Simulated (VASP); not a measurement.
A run of VASP 6.6.1:

Contents of INCAR:

```
SYSTEM = Sc2GaS
ALGO     = Normal         ! electronic algorithm
EDIFF    = 1E-7           ! SCF threshold, eV
EDIFFG   = -0.04          ! ionic threshold
ENCUT    = 600            ! plane-wave cutoff, eV
GGA      = PE             ! functional
IBRION   = 2              ! ionic algorithm
ISIF     = 3              ! what is computed and relaxed
ISMEAR   = 0              ! smearing method
LASPH    = .True.         ! aspherical terms in the spheres
LCHARG   = .False.        ! write CHGCAR
LREAL    = .False.        ! projectors in reciprocal space
LWAVE    = .False.        ! write WAVECAR
NELM     = 60             ! most SCF steps
NSW      = 90             ! ionic steps
PREC     = Accurate       ! precision mode
SIGMA    = 0.1            ! smearing width, eV
```

KPOINTS

```
k-points
0
Gamma
  6 4 4
  0 0 0
```

POSCAR

```
Sc2GaS
1.0
    3.5598554500      0.0000000000      0.0000000000
    0.0000000000      3.0826537400      3.6671381100
    0.0000000000     -3.0826537400      3.6671381100
Sc Ga S
2 1 1
Direct
    0.0000000000      0.7036196300      0.2698361400
    0.0000000000      0.2698361400      0.7036196300
    0.0000000000      0.8059176300      0.8059176300
    0.0000000000      0.0540965400      0.0540965400
```

Potentials or basis: VASP PAW PBE potentials, release 64 (Sc_sv, Ga_d, S).

Command:

```bash
$ cat potpaw_PBE.64/Sc_sv/POTCAR potpaw_PBE.64/Ga_d/POTCAR potpaw_PBE.64/S/POTCAR > POTCAR
$ mpirun -np 1 vasp_std > vasp.out
```

Hardware: 1 thread of Intel(R) Xeon(R) 6975P-C (Granite Rapids) (shared host).

Problem. How long does it take, and how much memory?

Solution. Run time: 8.6 min on 1 thread of Intel(R) Xeon(R) 6975P-C (Granite Rapids) (shared host), peak memory 0.25 GiB. Counts: scf iterations 244, k points 28, ion steps 22.
